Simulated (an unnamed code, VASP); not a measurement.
# MoS2 in VASP and in the unnamed code

File POSCAR:

```
MoS2
1.0
    3.1690000000      0.0000000000      0.0000000000
   -1.5845000000      2.7444345046      0.0000000000
    0.0000000000      0.0000000000     12.3240000000
Mo S
2 4
Direct
    0.6666666667      0.3333333333      0.7500000000
    0.3333333333      0.6666666667      0.2500000000
    0.6666666667      0.3333333333      0.3770000000
    0.3333333333      0.6666666667      0.8770000000
    0.6666666667      0.3333333333      0.1230000000
    0.3333333333      0.6666666667      0.6230000000
```

INCAR.step1

```
SYSTEM = MoS2
PREC = Accurate
ENCUT = 520
ISMEAR = -1
SIGMA = 0.05
LREAL = .False.
LASPH = .True.
NELM = 150
LMAXMIX = 4
LDAU = .True.
LDAUTYPE = 2
LDAUL = 2 -1
LDAUU = 5 0
LDAUJ = 0 0
NBANDS = 35
GGA = PE
ALGO = Normal
EDIFF = 1E-4
LWAVE = .True.
LCHARG = .False.
```

Contents of INCAR.step2:

```
SYSTEM = MoS2
PREC = Accurate
ENCUT = 520
EDIFF = 1E-7
ISMEAR = -1
SIGMA = 0.05
LREAL = .False.
LASPH = .True.
NELM = 150
ALGO = Normal
ISIF = 2
LWAVE = .False.
LCHARG = .False.
LMAXMIX = 4
LDAU = .True.
LDAUTYPE = 2
LDAUL = 2 -1
LDAUU = 5 0
LDAUJ = 0 0
LDAUPRINT = 1
METAGGA = R2SCAN
LMIXTAU = .True.
NBANDS = 35
ISTART = 1
```

KPOINTS

```
Automatic mesh
0
Gamma
  10 10 3
  0 0 0
```

File input.yaml:

```yaml
crystal:
  lattice:
    - [3.169, 0.0, 0.0]
    - [-1.5845, 2.7444345046, 0.0]
    - [0.0, 0.0, 12.324]
  atoms:
    - { symbol: Mo, position: [0.6666666667, 0.3333333333, 0.75] }
    - { symbol: Mo, position: [0.3333333333, 0.6666666667, 0.25] }
    - { symbol: S, position: [0.6666666667, 0.3333333333, 0.377] }
    - { symbol: S, position: [0.3333333333, 0.6666666667, 0.877] }
    - { symbol: S, position: [0.6666666667, 0.3333333333, 0.123] }
    - { symbol: S, position: [0.3333333333, 0.6666666667, 0.623] }
hamiltonian:
  xc: r2scan
  pseudopotentials: { kind: paw }
  hubbard: { sites: [{ species: Mo, l: d, u_eff: 5.0 }] }
kpoints:
  mp_grid: { grid: [10, 10, 3] }
  band_path:
    path:
      - [[0.0, 0.0, 0.0], [0.5, 0.0, 0.0], [0.3333333333, 0.3333333333, 0.0], [0.0, 0.0, 0.0], [0.0, 0.0, 0.5], [0.5, 0.0, 0.5], [0.3333333333, 0.3333333333, 0.5], [0.0, 0.0, 0.5]]
      - [[0.5, 0.0, 0.5], [0.5, 0.0, 0.0]]
      - [[0.3333333333, 0.3333333333, 0.0], [0.3333333333, 0.3333333333, 0.5]]
    npoints: 14
scf:
  occupations: { method: fermi_dirac, width: 0.05 }
  n_extra_bands: 15
output:
  forces: true
  stress: true
  eigenvalues: true
  fatbands: false
```

Alike in both runs: functional r2SCAN; k mesh 10 × 10 × 3; occupations fermi-dirac, width 0.05 eV; no spin polarisation; Hubbard terms Mo d U = 5.0 eV.

|  | VASP | unnamed code |
| --- | --- | --- |
| version | VASP 6.6.1 | unnamed code |
| potentials or method | VASP PAW PBE potentials, release 64 (Mo_sv, S) | unnamed-code PAW |
| plane-wave cutoff (eV) | 520 | 500 |
| valence electrons in the cell | 52 | 52 |
| task | single point | band structure |

The unnamed code gave:

```
gap on the k mesh at the Fermi level (eV)                     : 1.09
least direct gap on the mesh (eV)                             : 1.65
pressure (GPa)                                                : 1.0
traceless stress, the component that is largest in VASP (GPa) : -1.26
rms of the force components (eV/Å)                            : 0.119
```

What did VASP give for the same quantities?

gap on the k mesh at the Fermi level (eV): 1.11; least direct gap on the mesh (eV): 1.85; pressure (GPa): 4.1; traceless stress, the component that is largest in VASP (GPa): -0.72; rms of the force components (eV/Å): 0.060.

VASP's potentials were made for PBE, not for r2SCAN. The programs project onto different local orbitals, so the same U acts differently, and such runs can settle in different states. Atom by atom the forces differ by 0.179 eV/Å (rms over components).

Noted on the unnamed code's run: the k mesh misses the band edges, so the gap on the mesh is wider than the one along the path.

Run times:

|  | VASP | unnamed code |
| --- | --- | --- |
| wall time | not given | 24 s |
| run on | 1 core | 2 threads |
| processor | AMD EPYC 9R45 (Zen 5) | Arm Neoverse V1 |
| launch command | `mpirun -np 1 vasp_std > vasp.out` | `dft run input.yaml --threads 2 --pin off --max-ram 5120MiB --backend cpu --events-out ev --progress --plain --runs-dir out` |

Each run was timed once on a shared host, so it is rough. A run may also have computed things that aren't shown. The unnamed code was a development build. These times show the scale of the cost.
